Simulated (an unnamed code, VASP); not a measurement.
One calculation of Fe, two programs

INCAR

```
ALGO = Normal
EDIFF = 1E-6
ENCUT = 520
ISIF = 2
ISMEAR = -1
ISPIN = 2
LASPH = True
LCHARG = False
LMAXMIX = 4
LORBIT = 11
LREAL = False
LWAVE = False
MAGMOM = 2.01
NBANDS = 14
NELM = 150
PREC = Accurate
SIGMA = 0.05
```

The input KPOINTS:

```
k-points
0
Gamma
  22 22 22
```

POSCAR

```
Fe
1.0
    2.2797970657      0.0000000000      0.0000000000
    0.0000000000      2.2797970657      0.0000000000
    0.0000000000      0.0000000000      2.2797970657
Fe
1
Direct
    0.0000000000      0.0000000000      0.0000000000
```

Input for the unnamed code:

```yaml
crystal:
  lattice:
    - [2.2797970657, 0.0, 0.0]
    - [0.0, 2.2797970657, 0.0]
    - [0.0, 0.0, 2.2797970657]
  atoms:
    - { symbol: Fe, position: [0.0, 0.0, 0.0], spin: 2.01 }
hamiltonian:
  xc: lda
  pseudopotentials:
    kind: paw
    paw:
      Fe: "pseudopotentials/Fe.paw"
basis:
  ecutwfc: 420
  fft_grid_basis: typed
kpoints:
  mp_grid: { grid: [22, 22, 22], shift: [0, 0, 0] }
magnetization:
  spin_polarized: true
scf:
  occupations: { method: fermi_dirac, width: 0.05 }
output:
  write_density: true
  write_potential: true
  elf: true
  volumetric_format: npy
```

Alike in both runs: task single point; functional LDA; k mesh 22 × 22 × 22; occupations fermi-dirac, width 0.05 eV; collinear spin.

```csv
,VASP,unnamed code
version,VASP 6.6.1,unnamed code
potentials or method,"VASP PAW LDA potentials, release 64 (Fe), cutoff 520 eV","plane waves (420 eV) with PAW, scalar-relativistic"
valence electrons in the cell,8,16
```

The unnamed code gave:

| Quantity | Value |
| --- | --- |
| net moment per atom (μB) | 2.05 |
| size of the moment on the site where the two differ most (μB) | 1.99 |

**Question.** Estimate VASP's values.

**Answer.** net moment per atom (μB): 1.87; size of the moment on the site where the two differ most (μB): 1.84.

The net moments are unlike, so the other rows may belong to different states. LDA's correlation is that of Perdew and Zunger in VASP and of Perdew and Wang (1992) in the unnamed code. Site moments also hang on the region over which each program counts them. VASP's potentials hold 8 valence electrons a cell and the unnamed code's 16, so a difference there can come from the potentials and not from the codes.

How long it took:

- unnamed code: 5.8 s of wall time on 2 threads of an Arm Neoverse V2.

Each time is that of a single run on a host shared with other jobs, which can slow it. A time includes anything else that the run computed. The unnamed code was a development build.
